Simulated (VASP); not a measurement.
A run of VASP 6.6.1:

INCAR

```
SYSTEM = CuI
  ALGO = Normal
  EDIFF = 1E-6
  ENCUT = 600
  GGA = PE
  GGA_COMPAT = .False.
  ISIF = 2
  ISMEAR = 0
  LASPH = .True.
  LCHARG = .False.
  LREAL = .False.
  LWAVE = .False.
  NBANDS = 16
  NELM = 120
  PREC = Accurate
  SIGMA = 0.01
```

Contents of KPOINTS:

```
k-points
0
Gamma
  5 5 5
  0 0 0
```

POSCAR

```
CuI
1.0
    0.0000000000      3.0713927327      3.0713927327
    3.0713927327      0.0000000000      3.0713927327
    3.0713927327      3.0713927327      0.0000000000
Cu I
1 1
Direct
    0.2500000000      0.2500000000      0.2500000000
    0.0000000000      0.0000000000      0.0000000000
```

Potentials or basis: VASP PAW PBE potentials, release 64 (Cu, I).

Run with:

```console
$ cat potpaw_PBE.64/Cu/POTCAR potpaw_PBE.64/I/POTCAR > POTCAR
$ mpirun -np 1 vasp_std > vasp.out
```

Hardware: 1 thread of Intel Xeon 8481C, on a shared host.

Estimate the wall time of this run.

Wall time 8.9 s on 1 thread of Intel Xeon 8481C, with other jobs on the host, peak memory 0.2 GiB. Counts: scf iterations 12, k points 10.
